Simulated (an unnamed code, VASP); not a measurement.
AlN in VASP and in the unnamed code

Contents of INCAR:

```
  PREC = Accurate
  ENCUT = 520
  EDIFF = 1E-6
  ISMEAR = 0
  SIGMA = 0.05
  LREAL = False
  LASPH = True
  NELM = 100
  ALGO = Normal
  ISIF = 2
  LWAVE = False
  LCHARG = False
  NBANDS = 16
```

Contents of KPOINTS:

```
Automatic mesh
0
Gamma
  9 9 6
```

Contents of POSCAR:

```
AlN
1.0
    3.3305662437      0.0000000000      0.0000000000
   -1.6652831218      2.8843549760      0.0000000000
    0.0000000000      0.0000000000      4.1691689022
Al N
2 2
Direct
    0.3333333333      0.6666666667      0.7773448474
    0.6666666667      0.3333333333      0.2773448474
    0.3333333333      0.6666666667      0.1973259047
    0.6666666667      0.3333333333      0.6973259047
```

Input for the unnamed code:

```yaml
crystal:
  lattice:
    - [3.3305662437, 0.0, 0.0]
    - [-1.6652831218, 2.884354976, 0.0]
    - [0.0, 0.0, 4.1691689022]
  atoms:
    - { symbol: Al, position: [0.3333333333, 0.6666666667, 0.7773448474] }
    - { symbol: Al, position: [0.6666666667, 0.3333333333, 0.2773448474] }
    - { symbol: "N", position: [0.3333333333, 0.6666666667, 0.1973259047] }
    - { symbol: "N", position: [0.6666666667, 0.3333333333, 0.6973259047] }
basis:
  ecutwfc: 520.0
kpoints:
  mp_grid: { grid: [9, 9, 6] }
hamiltonian:
  xc: lda
  pseudopotentials: { kind: paw, paw: { folder: soft_1 } }
scf:
  occupations: { method: gaussian, width: 0.05 }
output:
  forces: true
  stress: true
  eigenvalues: true
```

Change from the starting cell: mode 4 frozen in at -0.216 Å, equal normal strain along x, y and z +0.0167.

Alike in both runs: task single point; functional LDA; k mesh 9 × 9 × 6; occupations gaussian, width 0.05 eV; no spin polarisation.

|  | VASP | unnamed code |
| --- | --- | --- |
| version | VASP 6.6.1 | unnamed code |
| potentials or method | VASP PAW LDA potentials, release 64 (Al, N), cutoff 520 eV | scalar-relativistic, plane waves, PAW |
| valence electrons in the cell | 16 | 16 |

```tsv
	VASP	unnamed code	unnamed code less VASP
gap on the k mesh at the Fermi level (eV)	3.69	3.69	-0.002
least direct gap on the mesh (eV)	3.69	3.69	-0.002
pressure (GPa)	2.2	1.5	-0.70
traceless stress, the component that is largest in VASP (GPa)	35.71	35.14	-0.569
rms of the force components (eV/Å)	1.490	1.448	-0.0423
```

LDA's correlation is that of Perdew and Zunger in VASP and of Perdew and Wang (1992) in the unnamed code. Atom by atom the forces differ by 0.042 eV/Å (rms over components).

Cost of the runs:

|  | VASP | unnamed code |
| --- | --- | --- |
| wall time | not given | 0.98 s |
| run on | 1 core | 1 thread |
| processor | Intel Xeon 6975P-C (Granite Rapids) | AMD EPYC 9R45 (Zen 5) |
| launch command | `mpirun -np 1 vasp_std > vasp.out` | `dft run input.yaml --threads 1 --pin off --max-ram 2048MiB --backend cpu --events-out ev --progress --plain --runs-dir out` |

Each run was timed once on a shared host, so it is rough. A run may also have computed things that aren't shown. The unnamed code was a development build. These times show the scale of the cost.
